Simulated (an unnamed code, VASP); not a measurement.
# One calculation of Ge, two programs

Contents of INCAR:

```
SYSTEM = Ge
ALGO     = Normal         ! electronic algorithm
EDIFF    = 1E-6           ! SCF threshold, eV
ENCUT    = 520            ! plane-wave cutoff, eV
GGA      = PS             ! functional
ISIF     = 2              ! what is computed and relaxed
ISMEAR   = 0              ! smearing method
LASPH    = .True.         ! aspherical terms in the spheres
LCHARG   = .False.        ! write CHGCAR
LREAL    = .False.        ! projectors in reciprocal space
LWAVE    = .False.        ! write WAVECAR
NBANDS   = 36             ! bands
NELM     = 100            ! most SCF steps
PREC     = Accurate       ! precision mode
SIGMA    = 0.15           ! smearing width, eV
```

KPOINTS

```
k-points
0
Gamma
  12 12 8
  0 0 0
```

The input POSCAR:

```
Ge
1.0
    3.9969678642      0.0000000000      0.0000000000
   -1.9984839321      3.4614757085      0.0000000000
    0.0000000000      0.0000000000      6.5963651330
Ge
4
Direct
    0.6666666667      0.3333333333      0.0970215511
    0.3333333333      0.6666666667      0.5288021619
    0.6666666667      0.3333333333      0.4711978381
    0.3333333333      0.6666666667      0.9029784489
```

Input for the unnamed code:

```yaml
crystal:
  lattice:
    - [3.9969678642, 0.0, 0.0]
    - [-1.9984839321, 3.4614757085, 0.0]
    - [0.0, 0.0, 6.596365133]
  atoms:
    - { symbol: Ge, position: [0.6666666667, 0.3333333333, 0.0970215511] }
    - { symbol: Ge, position: [0.3333333333, 0.6666666667, 0.5288021619] }
    - { symbol: Ge, position: [0.6666666667, 0.3333333333, 0.4711978381] }
    - { symbol: Ge, position: [0.3333333333, 0.6666666667, 0.9029784489] }
basis:
  ecutwfc: 420
kpoints:
  mp_grid: { grid: [12, 12, 8] }
hamiltonian:
  xc: pbesol
scf:
  occupations: { method: gaussian, width: 0.15 }
output:
  forces: true
  stress: true
  eigenvalues: true
  write_density: true
  write_potential: true
  elf: true
  volumetric_format: npy
```

Change from the starting cell: mode 6 (211.4 1/cm) frozen in, largest displacement +0.225 Å.

Alike in both runs: task single point; functional PBEsol; k mesh 12 × 12 × 8; occupations gaussian, width 0.15 eV; no spin polarisation.

```csv
,VASP,unnamed code
version,VASP 6.6.1,unnamed code
potentials or method,"VASP PAW PBE potentials, release 64 (Ge_d)","scalar-relativistic, plane waves, PAW"
plane-wave cutoff (eV),520,420
valence electrons in the cell,56,56
```

|  | VASP | unnamed code | unnamed code less VASP |
| --- | --- | --- | --- |
| gap on the k mesh at the Fermi level (eV) | none | none | - |
| pressure (GPa) | 1.3 | 1.4 | +0.11 |
| traceless stress, the component that is largest in VASP (GPa) | -3.01 | -3.03 | -0.018 |
| rms of the force components (eV/Å) | 1.084 | 1.081 | -0.0024 |

VASP's potentials were made for PBE, not for PBEsol. Atom by atom the forces differ by 0.003 eV/Å (rms over components). A gap of «none» marks a metal or a gap that the smearing closes. With one functional, cell and mesh, what is left measures potentials, basis and numerics.

Cost of the runs:

|  | unnamed code | VASP |
| --- | --- | --- |
| wall time | 11 s | not given |
| run on | 2 threads | 1 core |
| processor | AMD EPYC 7R43 (Zen 3) | AMD EPYC 7R13 (Zen 3) |
| launch command | `dft run input.yaml --threads 2 --pin off --max-ram 5120MiB --backend cpu --events-out ev --progress --plain --runs-dir out` | `mpirun -np 1 vasp_std > vasp.out` |

Each run was timed once on a shared host, so it is rough. A run may also have computed things that aren't shown. The unnamed code was a development build.
